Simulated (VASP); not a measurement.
# Ga4SbAs3 (P-43m) in VASP: notebook

Ga4SbAs3 is run at these levels: PBE, r2SCAN; tasks: single point, relaxation of cell and atoms.

All numbers are computed with VASP 6.6.1; they aren't measurements. Logs are shortened: lines on timing, memory, paths and dates and some standing lists are left out, and cuts for length are marked.

## 1. The cell of the first run

The structure is cubic, space group P-43m (No. 215). The conventional cell has a = 5.787 Å, b = 5.787 Å, c = 5.787 Å, α = 90.00°, β = 90.00°, γ = 90.00°. Within 3.3 Å of As (site symmetry -42m) lie 4 Ga at 2.48 Å. Within 3.3 Å of Ga (site symmetry 3m) lie 3 As at 2.48 Å and 1 Sb at 2.59 Å. Within 3.4 Å of Sb (site symmetry -43m) lie 4 Ga at 2.59 Å.

## 2. Single point, PBE

File INCAR:

```
PREC = Accurate
ENCUT = 520
EDIFF = 1E-6
ISMEAR = -1
SIGMA = 0.02
LREAL = F
LASPH = T
NELM = 60
ALGO = Normal
ISIF = 2
LWAVE = F
LCHARG = T
GGA = PE
LELF = T
LVHAR = T
NBANDS = 46
```

File KPOINTS:

```
regular mesh
0
Gamma
  4 4 4
```

File POSCAR:

```
Ga4SbAs3
1.0
    5.7873977705      0.0000000000      0.0000000000
    0.0000000000      5.7873977705      0.0000000000
    0.0000000000      0.0000000000      5.7873977705
As Ga Sb
3 4 1
Direct
    0.5000000000      0.0000000000      0.0000000000
    0.0000000000      0.5000000000      0.0000000000
    0.0000000000      0.0000000000      0.5000000000
    0.2417650087      0.7582349913      0.7582349913
    0.7582349913      0.2417650087      0.7582349913
    0.7582349913      0.7582349913      0.2417650087
    0.2417650087      0.2417650087      0.2417650087
    0.5000000000      0.5000000000      0.5000000000
```

Potentials or basis: VASP PAW PBE potentials, release 64 (As, Ga_d, Sb).

Started as:

```bash
> cat potpaw_PBE.64/As/POTCAR potpaw_PBE.64/Ga_d/POTCAR potpaw_PBE.64/Sb/POTCAR > POTCAR
> mpirun -np 1 vasp_std > vasp.out
```

OUTCAR:

```text
PREC = Accurate
   ENCUT = 520
   EDIFF = 1E-6
   ISMEAR = -1
   LREAL = F
   LASPH = T
   NELM = 60
   ISIF = 2
   GGA = PE

 ion  position               nearest neighbor table
   1  0.500  0.000  0.000-   4 2.48   5 2.48   6 2.48   7 2.48
   2  0.000  0.500  0.000-   4 2.48   5 2.48   6 2.48   7 2.48
   3  0.000  0.000  0.500-   4 2.48   5 2.48   6 2.48   7 2.48
   4  0.242  0.758  0.758-   1 2.48   2 2.48   3 2.48   8 2.59
   5  0.758  0.242  0.758-   1 2.48   2 2.48   3 2.48   8 2.59
   6  0.758  0.758  0.242-   1 2.48   2 2.48   3 2.48   8 2.59
   7  0.242  0.242  0.242-   1 2.48   2 2.48   3 2.48   8 2.59
   8  0.500  0.500  0.500-   4 2.59   5 2.59   6 2.59   7 2.59

  LATTYP: Found a simple cubic cell.
 ALAT       =     5.7873977705

  Lattice vectors:

 A1 = (   5.7873977705,   0.0000000000,   0.0000000000)
 A2 = (   0.0000000000,   5.7873977705,   0.0000000000)
 A3 = (   0.0000000000,   0.0000000000,   5.7873977705)

Analysis of symmetry for initial positions (statically):
=====================================================================
 Subroutine PRICEL returns:
 Original cell was already a primitive cell.

 Routine SETGRP: Setting up the symmetry group for a
 simple cubic supercell.

 Subroutine GETGRP returns: Found 24 space group operations
 (whereof 24 operations were pure point group operations)
 out of a pool of 48 trial point group operations.

The static configuration has the point symmetry T_d .

Analysis of symmetry for dynamics (positions and initial velocities):
=====================================================================
 Subroutine PRICEL returns:
 Original cell was already a primitive cell.

 Routine SETGRP: Setting up the symmetry group for a
 simple cubic supercell.

 Subroutine GETGRP returns: Found 24 space group operations
 (whereof 24 operations were pure point group operations)
 out of a pool of 48 trial point group operations.

The dynamic configuration has the point symmetry T_d .

 Subroutine INISYM returns: Found 24 space group operations
 (whereof 24 operations are pure point group operations),
 and found     1 'primitive' translations

----------------------------------------------------------------------------------------

                                     Primitive cell

  volume of cell :     193.8429

  direct lattice vectors                    reciprocal lattice vectors
     5.787397771  0.000000000  0.000000000     0.172789229  0.000000000  0.000000000
     0.000000000  5.787397771  0.000000000     0.000000000  0.172789229  0.000000000
     0.000000000  0.000000000  5.787397771     0.000000000  0.000000000  0.172789229

  length of vectors
     5.787397771  5.787397771  5.787397771     0.172789229  0.172789229  0.172789229

  position of ions in fractional coordinates (direct lattice)
     0.500000000  0.000000000  0.000000000
     0.000000000  0.500000000  0.000000000
     0.000000000  0.000000000  0.500000000
     0.241765009  0.758234991  0.758234991
     0.758234991  0.241765009  0.758234991
     0.758234991  0.758234991  0.241765009
     0.241765009  0.241765009  0.241765009
     0.500000000  0.500000000  0.500000000

  ion indices of the primitive-cell ions
   primitive index   ion index
                 1           1
                 2           2
                 3           3
                 4           4
                 5           5
                 6           6
                 7           7
                 8           8

----------------------------------------------------------------------------------------

 KPOINTS: regular mesh

Automatic generation of k-mesh.
 Grid dimensions read from file:
 generate k-points for:    4    4    4

 Generating k-lattice:

  Cartesian coordinates                     Fractional coordinates (reciprocal lattice)
     0.043197307  0.000000000  0.000000000     0.250000000  0.000000000  0.000000000
     0.000000000  0.043197307  0.000000000     0.000000000  0.250000000  0.000000000
     0.000000000  0.000000000  0.043197307     0.000000000  0.000000000  0.250000000

  Length of vectors
     0.043197307  0.043197307  0.043197307

  Shift w.r.t. Gamma in fractional coordinates (k-lattice)
     0.000000000  0.000000000  0.000000000

 Subroutine IBZKPT returns following result:
 ===========================================

 Found     10 irreducible k-points:

 Following reciprocal coordinates:
            Coordinates               Weight
  0.000000  0.000000  0.000000      1.000000
  0.250000  0.000000  0.000000      6.000000
  0.500000  0.000000  0.000000      3.000000
  0.250000  0.250000  0.000000     12.000000
  0.500000  0.250000  0.000000     12.000000
  0.500000  0.500000  0.000000      3.000000
  0.250000  0.250000  0.250000      8.000000
  0.500000  0.250000  0.250000     12.000000
  0.500000  0.500000  0.250000      6.000000
  0.500000  0.500000  0.500000      1.000000
   k-points           NKPTS =     10   k-points in BZ     NKDIM =     10   number of bands    NBANDS=     46
   number of dos      NEDOS =    301   number of ions     NIONS =      8
   total plane-waves  NPLWV = 110592
   dimension x,y,z NGX =    48 NGY =   48 NGZ =   48
   dimension x,y,z NGXF=    96 NGYF=   96 NGZF=   96
   ions per type =               3   4   1
   NGX,Y,Z   is equivalent  to a cutoff of  13.79, 13.79, 13.79 a.u.
   NGXF,Y,Z  is equivalent  to a cutoff of  27.58, 27.58, 27.58 a.u.
 SYSTEM =  unknown system
   PREC   = accura    normal or accurate (medium, high low for compatibility)
   ISTART =      0    job   : 0-new  1-cont  2-samecut
   ICHARG =      2    charge: 1-file 2-atom 10-const
   ISPIN  =      1    spin polarized calculation?
   LNONCOLLINEAR =      F non collinear calculations
   LSORBIT =      F    spin-orbit coupling
   LASPH  =      T    aspherical Exc in radial PAW
   ENCUT  =  520.0 eV  38.22 Ry    6.18 a.u.  10.76 10.76 10.76*2*pi/ulx,y,z
   NELM   =     60;   NELMIN=  2; NELMDL= -5     # of ELM steps
   EDIFF  = 0.1E-05   stopping-criterion for ELM
   LREAL  =      F    real-space projection
   EDIFFG = 0.1E-04   stopping-criterion for IOM
   NSW    =      0    number of steps for IOM
   IBRION =     -1    ionic relax: 0-MD 1-quasi-New 2-CG
   NFREE  =      0    steps in history (QN), initial steepest desc. (CG)
   ISIF   =      2    stress and relaxation
   ISYM   =      2    0-nonsym 1-usesym 2-fastsym
   POTIM  = 0.5000    time-step for ionic-motion
   TEBEG  =    0.0;   TEEND  =   0.0 temperature during run
   PSTRESS=    0.0 pullay stress
   NELECT =      72.0000    total number of electrons
   NUPDOWN=      -1.0000    fix difference up-down
   EMIN   =  10.00;   EMAX   =-10.00  energy-range for DOS
   EFERMI =   0.00;   METHOD = LEGACY
   ISMEAR =    -1;   SIGMA  =   0.02  broadening in eV -4-tet -1-fermi 0-gaus
   EFERMI_NEDOS =   21; number of points for ismear=-14 and -15
   IALGO  =     38    algorithm
   IMIX   =      4    mixing-type and parameters
     AMIX     =   0.40;   BMIX     =  1.00
     AMIX_MAG =   1.60;   BMIX_MAG =  1.00
  volume/ion in A,a.u.               =      24.23       163.51
  Fermi-wavevector in a.u.,A,eV,Ry     =   1.176799  2.223828 18.842112  1.384856
  Thomas-Fermi vector in A             =   2.313157
   LORBIT       =      0    0 simple, 1 ext, 2 COOP (PROOUT), +10 PAW based schemes
   GGA     = PE    functional components
   LHFCALC =     F    Hartree Fock is set to
   AEXX    =    0.0000 exact exchange contribution
   IVDW    =     0    specifies the selected vdW correction
   LEPSILON=     F    determine dielectric tensor
   LRPA    =     F    only Hartree local field effects (RPA)
 non-spin polarized calculation
  energy-cutoff  :      520.00
  volume of cell :      193.84
 maximum number of plane-waves:      5248
 NGX is ok and might be reduce to    48
   NGX = 21   NGY = 21   NGZ = 21

 number of electron      72.0000012 magnetization

 Free energy of the ion-electron system (eV)
  ---------------------------------------------------
  ext. energy  EPLUGINS =         0.00000000
  ---------------------------------------------------
  free energy    TOTEN  =       -31.90747779 eV

  energy without entropy =      -31.90618534  energy(sigma->0) =      -31.90683156

 E-fermi :   4.2222     XC(G=0):  -9.4227

 val. band max:        4.2210020402   @ k =   0.0000   0.0000   0.0000
 cond. band min:       4.7186046044   @ k =   0.5000   0.5000   0.5000
 fundamental gap:      0.4976025642
 Fermi energy:         4.2221835237

 k-point     1 :       0.0000    0.0000    0.0000
  band No.  band energies     occupation
      1     -10.8111      2.00000
      2     -10.8111      2.00000
      3     -10.7950      2.00000
      4     -10.7179      2.00000
      5     -10.7179      2.00000
      6     -10.7179      2.00000
[... 38 lines left out ...]
     45       7.6297      0.00000
     46       7.6297      0.00000

 k-point     2 :       0.2500    0.0000    0.0000
  band No.  band energies     occupation
      1     -10.8068      2.00000
      2     -10.8025      2.00000
      3     -10.7882      2.00000
      4     -10.7319      2.00000
      5     -10.7125      2.00000
      6     -10.7125      2.00000
[... 38 lines left out ...]
     45       8.5751      0.00000
     46       8.5751      0.00000

 k-point     3 :       0.5000    0.0000    0.0000
  band No.  band energies     occupation
      1     -10.8021      2.00000
      2     -10.7913      2.00000
      3     -10.7761      2.00000
      4     -10.7527      2.00000
      5     -10.7019      2.00000
      6     -10.7019      2.00000
[... 332 lines left out ...]
     45       8.8444      0.00000
     46       8.9020      0.00000

 k-point    10 :       0.5000    0.5000    0.5000
  band No.  band energies     occupation
      1     -10.7853      2.00000
      2     -10.7853      2.00000
      3     -10.7853      2.00000
      4     -10.7566      2.00000
      5     -10.7058      2.00000
      6     -10.7058      2.00000
[... 38 lines left out ...]
     45       8.4866      0.00000
     46       8.4870      0.00000

------------------------ aborting loop because EDIFF is reached ----------------------------------------

  FORCE on cell =-STRESS in cart. coord.  units (eV):
  Direction    XX          YY          ZZ          XY          YZ          ZX
  --------------------------------------------------------------------------------------
  -------------------------------------------------------------------------------------
  Total        3.2117996      3.2117996      3.2117996      0.0000000      0.0000000     -0.0000000
  in kB       26.5466072     26.5466072     26.5466072      0.0000000      0.0000000     -0.0000000
  external PRESSURE =      26.5466072 kB  Pullay stress =       0.0000000 kB

 VOLUME and BASIS-vectors are now :
 -----------------------------------------------------------------------------
  energy-cutoff  :      520.00
  volume of cell :      193.84
      direct lattice vectors                 reciprocal lattice vectors
     5.787397771  0.000000000  0.000000000     0.172789229  0.000000000  0.000000000
     0.000000000  5.787397771  0.000000000     0.000000000  0.172789229  0.000000000
     0.000000000  0.000000000  5.787397771     0.000000000  0.000000000  0.172789229

 POSITION                                       TOTAL-FORCE (eV/Angst)
 -----------------------------------------------------------------------------------
      2.89370      0.00000      0.00000        -0.000000      0.000000     -0.000000
      0.00000      2.89370      0.00000        -0.000000      0.000000     -0.000000
      0.00000      0.00000      2.89370        -0.000000     -0.000000     -0.000000
      1.39919      4.38821      4.38821        -0.016447      0.016447      0.016447
      4.38821      1.39919      4.38821         0.016447     -0.016447      0.016447
      4.38821      4.38821      1.39919         0.016447      0.016447     -0.016447
      1.39919      1.39919      1.39919        -0.016447     -0.016447     -0.016447
      2.89370      2.89370      2.89370         0.000000      0.000000     -0.000000
 -----------------------------------------------------------------------------------
    total drift:                                0.000000      0.000000      0.000000

  FREE ENERGIE OF THE ION-ELECTRON SYSTEM (eV)
  ---------------------------------------------------
  free  energy   TOTEN  =       -31.9074777908 eV

  energy  without entropy=      -31.9061853377  energy(sigma->0) =      -31.90683156
```

It took 2.6 min on 1 thread of AMD EPYC 7R13, shared host; peak memory 0.34 GiB.

What came out:

```yaml
Free_energy: -31.9075 eV
Pressure: 2.7 GPa
Largest_force: 0.028 eV/Å
Band_gap_on_the_k_mesh: 0.03 eV
```

Forces on the atoms (eV/Å):
```
As   0.000  0.000  0.000
As   0.000  0.000  0.000
As   0.000  0.000  0.000
Ga  -0.016  0.016  0.016
Ga   0.016 -0.016  0.016
Ga   0.016  0.016 -0.016
Ga  -0.016 -0.016 -0.016
Sb   0.000  0.000  0.000
```

Caveat: the smearing spreads over this small gap; semilocal functionals underestimate gaps, and a narrow one can read as zero; spin-orbit coupling is left out, which moves the levels of the heavy elements.

## 3. Single point, PBE

This run uses another cell than the first one, of 25.27 Å³/atom.

File INCAR:

```
PREC = Accurate
ENCUT = 520
EDIFF = 1E-6
ISMEAR = -1
SIGMA = 0.02
LREAL = False
LASPH = True
NELM = 100
ALGO = Normal
ISIF = 2
LWAVE = False
LCHARG = False
GGA = PE
NBANDS = 46
```

File KPOINTS:

```
Automatic mesh
0
Gamma
  4 4 4
```

File POSCAR:

```
Ga4SbAs3
1.0
    5.8686875180      0.0000000000      0.0000000000
    0.0000000000      5.8686875180      0.0000000000
    0.0000000000      0.0000000000      5.8686875180
As Ga Sb
3 4 1
Direct
    0.5000000000      0.0000000000      0.0000000000
    0.0000000000      0.5000000000      0.0000000000
    0.0000000000      0.0000000000      0.5000000000
    0.2417103011      0.7582896989      0.7582896989
    0.7582896989      0.2417103011      0.7582896989
    0.7582896989      0.7582896989      0.2417103011
    0.2417103011      0.2417103011      0.2417103011
    0.5000000000      0.5000000000      0.5000000000
```

Potentials or basis: VASP PAW PBE potentials, release 64 (As, Ga_d, Sb).

Started as:

```bash
> cat potpaw_PBE.64/As/POTCAR potpaw_PBE.64/Ga_d/POTCAR potpaw_PBE.64/Sb/POTCAR > POTCAR
> mpirun -np 1 vasp_std > vasp.out
```

Run time: 3.4 min. Hardware: 1 thread of AMD EPYC 7R13, shared host; peak memory 0.34 GiB.

The run converged. Its results:

```yaml
Free_energy: -31.9795 eV
Pressure: 0.2 GPa
Largest_force: 0.005 eV/Å
Band_gap_on_the_k_mesh: zero (filled and empty bands touch)
```

Forces on the atoms (eV/Å):
```
As   0.000  0.000  0.000
As   0.000  0.000  0.000
As   0.000  0.000  0.000
Ga   0.003 -0.003 -0.003
Ga  -0.003  0.003 -0.003
Ga  -0.003 -0.003  0.003
Ga   0.003  0.003  0.003
Sb   0.000  0.000  0.000
```

Levels at points of the mesh, in eV from the Fermi level:
```
           k point  band 34  band 35  band 36  band 37  band 38  band 39
(0.00, 0.00, 0.00)    -0.22    -0.01    -0.01    -0.01     1.41     1.41
(0.50, 0.00, 0.00)    -1.82    -1.39    -1.39     1.63     1.82     2.66
(0.50, 0.50, 0.00)    -1.31    -0.96    -0.96     2.11     2.11     2.45
(0.50, 0.50, 0.50)    -0.76    -0.76    -0.76     0.42     0.42     0.42
```

Caveat: semilocal functionals underestimate gaps, and a narrow one can read as zero; spin-orbit coupling is left out, which moves the levels of the heavy elements.

## 4. Single point, r2SCAN

File POSCAR:

```
Ga4SbAs3
1.0
    5.7873977705      0.0000000000      0.0000000000
    0.0000000000      5.7873977705      0.0000000000
    0.0000000000      0.0000000000      5.7873977705
As Ga Sb
3 4 1
Direct
    0.5000000000      0.0000000000      0.0000000000
    0.0000000000      0.5000000000      0.0000000000
    0.0000000000      0.0000000000      0.5000000000
    0.2417650087      0.7582349913      0.7582349913
    0.7582349913      0.2417650087      0.7582349913
    0.7582349913      0.7582349913      0.2417650087
    0.2417650087      0.2417650087      0.2417650087
    0.5000000000      0.5000000000      0.5000000000
```

File INCAR.step1:

```
SYSTEM = Ga4SbAs3
ALGO = Normal
EDIFF = 1E-4
ENCUT = 520
GGA = PE
ISMEAR = -1
LASPH = .TRUE.
LCHARG = .FALSE.
LREAL = .FALSE.
LWAVE = .TRUE.
NBANDS = 46
NELM = 100
PREC = Accurate
SIGMA = 0.02
```

File INCAR.step2:

```
SYSTEM = Ga4SbAs3
ALGO = Normal
EDIFF = 1E-6
ENCUT = 520
ISIF = 2
ISMEAR = -1
ISTART = 1
LASPH = .TRUE.
LCHARG = .FALSE.
LMIXTAU = .TRUE.
LREAL = .FALSE.
LWAVE = .FALSE.
METAGGA = R2SCAN
NBANDS = 46
NELM = 100
PREC = Accurate
SIGMA = 0.02
```

File KPOINTS:

```
k-points
0
G
  4 4 4
  0 0 0
```

Potentials or basis: VASP PAW PBE potentials, release 64 (As, Ga_d, Sb).

Started as:

```bash
> cat potpaw_PBE.64/As/POTCAR potpaw_PBE.64/Ga_d/POTCAR potpaw_PBE.64/Sb/POTCAR > POTCAR
> cp INCAR.step1 INCAR
> mpirun -np 1 vasp_std > vasp.out
> cp INCAR.step2 INCAR
> mpirun -np 1 vasp_std > vasp.out
```

OUTCAR:

```text
SYSTEM = Ga4SbAs3
   EDIFF = 1E-6
   ENCUT = 520
   ISIF = 2
   ISMEAR = -1
   ISTART = 1
   LASPH = .TRUE.
   LREAL = .FALSE.
   METAGGA = R2SCAN
   NELM = 100
   PREC = Accurate

 ion  position               nearest neighbor table
   1  0.500  0.000  0.000-   4 2.48   5 2.48   6 2.48   7 2.48
   2  0.000  0.500  0.000-   4 2.48   5 2.48   6 2.48   7 2.48
   3  0.000  0.000  0.500-   4 2.48   5 2.48   6 2.48   7 2.48
   4  0.242  0.758  0.758-   1 2.48   2 2.48   3 2.48   8 2.59
   5  0.758  0.242  0.758-   1 2.48   2 2.48   3 2.48   8 2.59
   6  0.758  0.758  0.242-   1 2.48   2 2.48   3 2.48   8 2.59
   7  0.242  0.242  0.242-   1 2.48   2 2.48   3 2.48   8 2.59
   8  0.500  0.500  0.500-   4 2.59   5 2.59   6 2.59   7 2.59
[... 685 lines left out ...]
  in kB        0.6817243      0.6817243      0.6817243     -0.0000000      0.0000000      0.0000000
  external PRESSURE =       0.6817243 kB  Pullay stress =       0.0000000 kB

 VOLUME and BASIS-vectors are now :
 -----------------------------------------------------------------------------
  energy-cutoff  :      520.00
  volume of cell :      193.84
      direct lattice vectors                 reciprocal lattice vectors
     5.787397771  0.000000000  0.000000000     0.172789229  0.000000000  0.000000000
     0.000000000  5.787397771  0.000000000     0.000000000  0.172789229  0.000000000
     0.000000000  0.000000000  5.787397771     0.000000000  0.000000000  0.172789229

 POSITION                                       TOTAL-FORCE (eV/Angst)
 -----------------------------------------------------------------------------------
      2.89370      0.00000      0.00000         0.000000      0.000000      0.000000
      0.00000      2.89370      0.00000         0.000000      0.000000      0.000000
      0.00000      0.00000      2.89370         0.000000      0.000000      0.000000
      1.39919      4.38821      4.38821        -0.000589      0.000589      0.000589
      4.38821      1.39919      4.38821         0.000589     -0.000589      0.000589
      4.38821      4.38821      1.39919         0.000589      0.000589     -0.000589
      1.39919      1.39919      1.39919        -0.000589     -0.000589     -0.000589
      2.89370      2.89370      2.89370         0.000000      0.000000      0.000000
 -----------------------------------------------------------------------------------
    total drift:                               -0.000000     -0.000000     -0.000000

  FREE ENERGIE OF THE ION-ELECTRON SYSTEM (eV)
  ---------------------------------------------------
  free  energy   TOTEN  =      -118.5196165982 eV

  energy  without entropy=     -118.5196158299  energy(sigma->0) =     -118.51961621
```

Run time: 15 min. Hardware: 1 thread of AMD EPYC 7R13, shared host; peak memory 0.38 GiB.

What came out:

```
Free energy            : -118.5196 eV
Pressure               : 0.1 GPa
Band gap on the k mesh : 0.41 eV
```

Caveat: semilocal functionals underestimate gaps, and a narrow one can read as zero; the PAW data sets were made with another functional, which shifts forces and pressure a little; spin-orbit coupling is left out, which moves the levels of the heavy elements. A k mesh can miss the band edges.

(Part 1 of 2 ends here.)

The gap in the log of VASP goes by the Fermi energy; the results here count the filled bands.